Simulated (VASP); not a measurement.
Input of a VASP 6.6.1 run:

The input INCAR:

```
ALGO = Normal
EDIFF = 1E-6
ENCUT = 600
GGA = CA
GGA_COMPAT = F
ISIF = 2
ISMEAR = 0
LASPH = T
LCHARG = F
LREAL = F
LWAVE = F
NBANDS = 44
NELM = 120
PREC = Accurate
SIGMA = 0.05
```

KPOINTS

```
k-points
0
Gamma
  4 4 4
```

The input POSCAR:

```
SiO2
1.0
    4.9508173212      0.0000000000      0.0000000000
    0.0000000000      4.9508173212      0.0000000000
    0.0000000000      0.0000000000      6.8831953470
Si O
4 8
Direct
    0.3024602617      0.3023472258     -0.0013753825
    0.1953238943      0.8023472258      0.2486246175
    0.6953238943      0.6952108584      0.4986246175
    0.8024602617      0.1952108584      0.7486246175
    0.2365354014      0.1105112150      0.1811850520
    0.3871599051      0.7364223655      0.4311850520
    0.7612487546      0.8870468692      0.6811850520
    0.6239193148      0.2757872131      0.9476896422
    0.7365354014      0.3870468692      0.5660641830
    0.8871599051      0.7611357187      0.3160641830
    0.2612487546      0.6105112150      0.0660641830
    0.1106242509      0.2364223655      0.8160641830
```

Potentials or basis: VASP PAW LDA potentials, release 64 (Si, O).

The run is started by

```bash
$ cat potpaw_LDA.64/Si/POTCAR potpaw_LDA.64/O/POTCAR > POTCAR
$ mpirun -np 1 vasp_std > vasp.out
```

(1) Predict the largest force.

(2) Predict the pressure.

(3) What does it give for the band gap on the k mesh?

## Answers

(1) 1.921 eV/Å.

(2) -1.1 GPa.

(3) 5.45 eV.

Caveat: the cell differs from its parent crystal (atom 8 moved 0.15 Å); forces of over 1 eV/Å act on the atoms, so gaps and moduli don't describe the material at rest.

The LDA single point behind this (12 atoms in its input) needed 4 min of wall time on one MPI rank of AMD EPYC 9755. The host was shared with other jobs, which can slow a run.
